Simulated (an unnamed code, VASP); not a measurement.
Mn: VASP beside the unnamed code

```
CELL_PARAMETERS angstrom
-1.37888 1.67791 1.22987
1.67791 -1.37888 1.22987
2.80412 2.80412 -0.68219
ATOMIC_POSITIONS crystal
Mn 0.04166 0.95834 0.00000
Mn 0.70834 0.29166 0.50000
```

Alike in both runs: task single point; functional LDA; k mesh 17 × 17 × 9; occupations fermi-dirac, width 0.1 eV; no spin polarisation.

```csv
,VASP,unnamed code
version,VASP 6.6.1,unnamed code
potentials or method,"VASP PAW LDA potentials, release 64 (Mn_pv), cutoff 520 eV","plane waves (420 eV) with PAW, scalar-relativistic"
valence electrons in the cell,26,30
```

The unnamed code gave:

- pressure (GPa): -21.4
- traceless stress, the component that is largest in VASP (GPa): -0.07

Task: Which values does VASP return?

Result: Pressure (GPa): -21.2; traceless stress, the component that is largest in VASP (GPa): -0.14.

LDA's correlation is that of Perdew and Zunger in VASP and of Perdew and Wang (1992) in the unnamed code. VASP's potentials hold 26 valence electrons a cell and the unnamed code's 30, so a difference there can come from the potentials and not from the codes. The unnamed code's warnings: near symmetry operations not taken.
